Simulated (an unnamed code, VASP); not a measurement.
**NiO in VASP and in the unnamed code**

```
CELL_PARAMETERS angstrom
0.00000 2.08590 2.08590
2.08590 0.00000 2.08590
2.08590 2.08590 0.00000
ATOMIC_POSITIONS crystal
Ni 0.00000 0.00000 0.00000
O 0.50000 0.50000 0.50000
```

Alike in both runs: task relaxation of cell and atoms; functional BLYP; k mesh 11 × 11 × 11; occupations fermi-dirac, width 0.05 eV; collinear spin.

|  | VASP | unnamed code |
| --- | --- | --- |
| version | VASP 6.6.1 | unnamed code |
| potentials or method | VASP PAW PBE potentials, release 64 (Ni_sv_GW, O) | unnamed-code PAW |
| plane-wave cutoff (eV) | 700 | 420 |
| valence electrons in the cell | 24 | 24 |

VASP gave:

| Item | Value |
| --- | --- |
| net moment per atom (μB) | 0.93 |
| size of the moment on the site where the two differ most (μB) | 0.29 |
| relaxed volume (Å³/atom) | 9.74 |
| relaxed length of the cell vector where the two differ most in proportion (Å) | 3.021 |

Problem. What did the unnamed code give for the same quantities?

Solution. net moment per atom (μB): 0.93; size of the moment on the site where the two differ most (μB): 0.32; relaxed volume (Å³/atom): 9.80; relaxed length of the cell vector where the two differ most in proportion (Å): 3.027.

VASP's potentials were made for PBE, not for BLYP. Site moments also hang on the region over which each program counts them.

Noted on the unnamed code's run: the plane-wave basis is chosen anew once the cell has moved, so the energies of steps on either side of that aren't comparable.

How long it took:

- unnamed code: 12 s of wall time on 2 threads of an Arm Neoverse V1, started by `dft run input.yaml --threads 2 --pin off --max-ram 5120MiB --backend cpu --events-out ev --progress --plain --runs-dir out`.

Each run was timed once on a host shared with other jobs, which can slow it. The unnamed code's time covers its whole relaxation, of 8 steps. The unnamed code was a development build.
